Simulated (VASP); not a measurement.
A run of VASP 6.6.1 is set up as follows.

File INCAR:

```
SYSTEM = Mg2CdN2
PREC = Accurate
ENCUT = 600
EDIFF = 1E-6
ISMEAR = -1
SIGMA = 0.0031
LREAL = .FALSE.
LASPH = .TRUE.
NELM = 120
ALGO = Normal
ISIF = 2
LWAVE = .FALSE.
LCHARG = .FALSE.
GGA = PE
NBANDS = 21
GGA_COMPAT = .FALSE.
```

File KPOINTS:

```
regular mesh
0
G
  6 6 4
  0 0 0
```

The input POSCAR:

```
Mg2CdN2
1.0
    3.5528825911      0.0000000000      0.0000000000
   -1.7764412955      3.0768865806      0.0000000000
    0.0000000000      0.0000000000      5.9838310064
Mg Cd N
2 1 2
Direct
    0.6666666667      0.3333333333      0.1534420000
    0.3333333333      0.6666666667      0.8465580000
    0.0000000000      0.0000000000      0.5000000000
    0.6666666667      0.3333333333      0.7722310000
    0.3333333333      0.6666666667      0.2277690000
```

Potentials or basis: VASP PAW PBE potentials, release 64 (Mg, Cd, N).

The run is started by

```bash
$ cat potpaw_PBE.64/Mg/POTCAR potpaw_PBE.64/Cd/POTCAR potpaw_PBE.64/N/POTCAR > POTCAR
$ mpirun -np 1 vasp_std > vasp.out
```

(1) Predict the band gap on the k mesh.

(2) What does it give for the pressure?

(3) Predict the largest force.

## Answers

(1) 0.35 eV (least direct gap 0.68 eV).

(2) -0.5 GPa.

(3) 0.027 eV/Å.

Caveat: semilocal functionals underestimate gaps, and a narrow one can read as zero.

The PBE single point behind this (5 atoms in its input) took 51 s of wall time on one MPI rank of Intel Xeon (Emerald Rapids). The host was shared, so the time is rough.
